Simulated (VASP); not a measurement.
Runs of VASP 6.6.1 on N. The structure is tetragonal, space group P4_2/mnm (No. 136). The conventional cell has a = 4.084 Å, b = 4.084 Å, c = 5.346 Å, α = 90.00°, β = 90.00°, γ = 90.00°. N (site symmetry m2m) has 1 N at 1.11 Å within 1.5 Å. 

```tsv
task	level	potentials or basis	cell	k mesh	cutoff (eV)	grid for exact exchange (PRECFOCK)	share of exact exchange	screening parameter	gap on the mesh (eV)	pressure (GPa)	relaxed volume (Å³/atom)	largest force (eV/Å)
relaxation of cell and atoms	r2SCAN+D4	VASP PAW PBE potentials, release 64 (N)	relaxed	7 × 7 × 5	600	-	-	-	7.38	0.0	20.55	0.01
single point	PBE-based screened hybrid with 25 % exact exchange	VASP PAW PBE potentials, release 64 (N)	as given	4 × 4 × 3	520	Normal	0.25	0.2 1/Å	9.19	-0.6	-	0.61
relaxation of cell and atoms	r2SCAN+rVV10	VASP PAW PBE potentials, release 64 (N)	relaxed	7 × 7 × 5	600	-	-	-	7.19	0.0	(a)	0.01
single point	PBE-based screened hybrid with 25 % exact exchange	VASP PAW PBE potentials, release 64 (N)	as given	4 × 4 × 3	520	Normal	0.25	0.3 1/Å	(c)	-0.5	-	0.57
single point	PBE-based screened hybrid with 25 % exact exchange	VASP PAW PBE potentials, release 64 (N_h)	as given	4 × 4 × 3	1000	Normal	0.25	0.4 1/Å	8.62	-2.7	-	2.37
single point	r2SCAN-based global hybrid with 10 % exact exchange	VASP PAW PBE potentials, release 64 (N)	as given	4 × 4 × 3	520	Normal	0.1	-	8.70	(b)	-	0.41
```

Alike in all rows: no spin polarisation; smearing fermi-dirac 0.05 eV.

Task: Fill in the values left out.

Result: (a) 19.30; (b) -0.8; (c) 8.85.

Caveats: the PAW data sets were made with another functional, which shifts forces and pressure a little; the standard files for N, O and F lose accuracy on very short bonds (at least some runs); this functional lacks dispersion, which holds the molecules together, so the pressure and a relaxed volume are unreliable (at least some runs).

A k mesh can miss the band edges.

Cost: 6 timed runs behind this (inputs of 4 atoms) took 4.1 to 18 min of wall time each (median 8.2 min), on one MPI rank of various Intel Xeon processors. Of these: r2SCAN+D4 cell relaxation, 9.4 min. Launch command: `mpirun -np 1 vasp_std > vasp.out`. The hosts were shared with other jobs.
